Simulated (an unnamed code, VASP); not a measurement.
# Ta2WS6: VASP beside the unnamed code

File INCAR:

```
  PREC = Accurate
  ENCUT = 500
  EDIFF = 1E-6
  ISMEAR = 0
  SIGMA = 0.1027
  LREAL = F
  LASPH = T
  NELM = 120
  ALGO = Normal
  ISIF = 2
  LWAVE = F
  LCHARG = T
  GGA = PE
  LELF = T
  LVHAR = T
  NBANDS = 46
  GGA_COMPAT = F
```

File KPOINTS:

```
Automatic mesh
0
Gamma
  6 6 6
```

POSCAR

```
Ta2WS6
1.0
    0.0000000000      3.2684550000      0.0000000000
    5.8871160000     -1.6342280000      0.0000000000
   -1.5709160000      1.6342280000     -8.9764150000
S W Ta
6 1 2
Direct
    0.0112900000      0.7815400000      0.7589600000
    0.9887100000      0.2184600000      0.2410400000
    0.7809600000      0.6891400000      0.1272200000
    0.2190400000      0.3108600000      0.8727800000
    0.3412700000      0.2224500000      0.5399100000
    0.6587300000      0.7775500000      0.4600900000
    0.0000000000      0.0000000000      0.0000000000
    0.3151400000      0.9239500000      0.2936700000
    0.6848600000      0.0760500000      0.7063300000
```

Input for the unnamed code:

```yaml
crystal:
  lattice:
    - [0.0, 3.268455, 0.0]
    - [5.887116, -1.634228, 0.0]
    - [-1.570916, 1.634228, -8.976415]
  atoms:
    - { symbol: S, position: [0.01129, 0.78154, 0.75896] }
    - { symbol: S, position: [0.98871, 0.21846, 0.24104] }
    - { symbol: W, position: [0.0, 0.0, 0.0] }
    - { symbol: S, position: [0.78096, 0.68914, 0.12722] }
    - { symbol: S, position: [0.21904, 0.31086, 0.87278] }
    - { symbol: Ta, position: [0.31514, 0.92395, 0.29367] }
    - { symbol: Ta, position: [0.68486, 0.07605, 0.70633] }
    - { symbol: S, position: [0.34127, 0.22245, 0.53991] }
    - { symbol: S, position: [0.65873, 0.77755, 0.46009] }
  symmetry: { tolerance: 0.0003 }
kpoints:
  mp_grid: { grid: [6, 6, 6], shift: [0, 0, 0] }
  band_path:
    path:
      - [0.0, 0.0, 0.0]
      - [0.54743733, -0.27371866, 0.27371866]
      - [0.45256267, -0.72628134, 0.72628134]
      - [0.0, -0.5, 0.5]
      - [0.0, 0.0, 0.0]
      - [0.0, -0.5, 0.0]
      - [0.47686334, -0.73843167, 0.23843167]
      - [0.52313666, -0.26156833, -0.23843167]
      - [0.0, 0.0, -0.5]
      - [0.0, 0.0, 0.0]
      - [0.5, -0.5, 0.0]
    npoints: 6
magnetization:
  spin_polarized: false
scf:
  occupations: { method: gaussian, width: 0.1027 }
  lower_state_search: "off"
  max_iter: 200
hamiltonian:
  pseudopotentials: { kind: paw }
  xc: pbe
basis:
  ecutwfc: 420
  fft_grid_basis: typed
output:
  forces: true
  stress: true
  eigenvalues: true
  bader: true
  populations: true
  elf: true
  write_potential: true
  volumetric_format: npy
  dos:
    e_range: [-12, 8]
    de: 0.05
    projected: { site_lists: { S: [S], Ta: [Ta], W: [W] } }
checkpoint:
  read: saved_state
```

Alike in both runs: task single point; functional PBE; k mesh 6 × 6 × 6; occupations gaussian, width 0.1027 eV; no spin polarisation.

|  | VASP | unnamed code |
| --- | --- | --- |
| version | VASP 6.6.1 | unnamed code |
| potentials or method | VASP PAW PBE potentials, release 64 (S, W_sv, Ta_pv), cutoff 500 eV | PAW plane waves |
| valence electrons in the cell | 72 | 76 |

```tsv
	VASP	unnamed code	unnamed code less VASP
pressure (GPa)	3.9	3.9	+0.04
rms of the force components (eV/Å)	0.427	0.425	-0.0019
```

VASP's potentials hold 72 valence electrons a cell and the unnamed code's 76, so a difference there can come from the potentials and not from the codes.

Spin-orbit coupling is off throughout.
